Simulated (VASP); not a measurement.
ZrB2: relaxation of cell and atoms with PBEsol

ZrB2:

```
CELL_PARAMETERS angstrom
3.17000 0.00000 0.00000
-1.58500 2.74530 0.00000
0.00000 0.00000 3.53300
ATOMIC_POSITIONS crystal
Zr 0.00000 0.00000 0.00000
B 0.33333 0.66667 0.50000
B 0.66667 0.33333 0.50000
```

| Item | Value |
| --- | --- |
| Program | VASP 6.6.1 |
| Task | relaxation of cell and atoms |
| Functional | PBEsol |
| Potentials or basis | VASP PAW PBE potentials, release 64 (Zr_sv, B) |
| Cutoff | 500 eV |
| k mesh | 12 × 12 × 10 |
| Occupations | fermi-dirac, width 0.1 eV |
| Spin | no spin polarisation |
| Dipole correction | no |
| Further INCAR settings | ALGO = Normal; EDIFF = 1e-07; IBRION = 2; EDIFFG = -0.002; NSW = 100; ISIF = 3 |

```json
{"Relaxed volume": "10.09 Å³/atom", "Relaxed cell": "a = 3.156 Å, b = 3.156 Å, c = 3.509 Å, α = 90.00°, β = 90.00°, γ = 120.00°", "Space group after relaxing (to 0.1 Å)": "P6/mmm (No. 191)", "Energy gained by relaxing": "1.9 meV/atom", "Ionic steps": "8", "Pressure after relaxing": "0.0 GPa", "Band gap on the k mesh": "zero (bands 9 and 10 overlap by 1.14 eV)"}
```

Step by step:
```tsv
step	energy change (eV)	largest force (eV/Å)	pressure (GPa)	volume (Å³)
1	0.0000	0.0000	-3.74	30.75
2	0.0032	0.0000	5.01	29.69
3	-0.0056	0.0000	0.01	30.27
4	-0.0056	0.0000	0.08	30.26
5	-0.0057	0.0000	0.07	30.26
6	-0.0057	0.0000	0.07	30.26
7	-0.0057	0.0000	-0.07	30.28
8	-0.0057	0.0000	0.00	30.27
```

Final structure:
```
CELL_PARAMETERS angstrom
3.15613 0.00000 0.00000
-1.57807 2.73329 0.00000
0.00000 0.00000 3.50900
ATOMIC_POSITIONS crystal
Zr 0.00000 0.00000 0.00000
B 0.33333 0.66667 0.50000
B 0.66667 0.33333 0.50000
```

Levels at points of the mesh, in eV from the Fermi level:
```
           k point  band 7  band 8  band 9  band 10  band 11  band 12
(0.00, 0.00, 0.00)   -2.70   -2.69   -2.33     3.43     3.43     4.26
(0.50, 0.00, 0.00)   -3.97   -3.09   -2.79     2.26     2.31     4.99
(0.00, 0.00, 0.50)   -0.99   -0.99    0.26     0.26     0.74     0.74
(0.50, 0.00, 0.50)   -4.71   -4.23   -1.99     3.81     4.13     5.39
```

Run time: 2.1 min on 1 thread of Intel Xeon 8481C, with other jobs on the host, peak memory 0.18 GiB.

Caveat: the PAW data sets were made with another functional, which shifts forces and pressure a little.
